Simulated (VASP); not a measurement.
Write the native input for VASP 6.6.1 that does the following.

```yaml
Task: single point
Functional: PBE
Potentials_or_basis: VASP PAW PBE potentials, release 64 (Nb_sv)
Cutoff: 520 eV
k_mesh: 6 × 6 × 6
Occupations: gaussian, width 0.1 eV
Spin: no spin polarisation
Dipole_correction: no
Further_INCAR_settings: ALGO = Normal; EDIFF = 1e-06; NBANDS = 90
```

The structure of Nb lies in POSCAR:

```
Nb
1.0
    2.7930085277      1.6125442254      9.6250856104
   -2.7930085277      1.6125442254      9.6250856104
    0.0000000000     -3.2250884507      9.6250856104
Nb
12
Direct
    0.0480982736      0.5446215695      0.0480982736
    0.0480982736      0.0480982736      0.5446215695
    0.5446215695      0.0480982736      0.0480982736
    0.9519017264      0.4553784305      0.9519017264
    0.4553784305      0.9519017264      0.9519017264
    0.9519017264      0.9519017264      0.4553784305
    0.2091870046      0.7031237224      0.2091870046
    0.2091870046      0.2091870046      0.7031237224
    0.7031237224      0.2091870046      0.2091870046
    0.7908129954      0.2968762776      0.7908129954
    0.2968762776      0.7908129954      0.7908129954
    0.7908129954      0.7908129954      0.2968762776
```

The input as run:

INCAR

```
ALGO = Normal
EDIFF = 1E-6
ENCUT = 520
GGA = PE
ISIF = 2
ISMEAR = 0
LASPH = True
LCHARG = True
LELF = True
LREAL = False
LVHAR = True
LWAVE = False
NBANDS = 90
NELM = 100
PREC = Accurate
SIGMA = 0.1
```

KPOINTS

```
k-points
0
Gamma
  6 6 6
```

Potentials or basis: VASP PAW PBE potentials, release 64 (Nb_sv).

Run with:

```console
$ cat potpaw_PBE.64/Nb_sv/POTCAR > POTCAR
$ mpirun -np 1 vasp_std > vasp.out
```

Results of the run:

```yaml
Pressure: -0.2 GPa
Largest_force: 0.016 eV/Å
Band_gap_on_the_k_mesh: zero (bands 78 and 79 overlap by 0.96 eV)
```

It took 95 min on 1 thread of Intel(R) Xeon(R) 6975P-C (Granite Rapids), with other jobs on the host, peak memory 1.2 GiB.
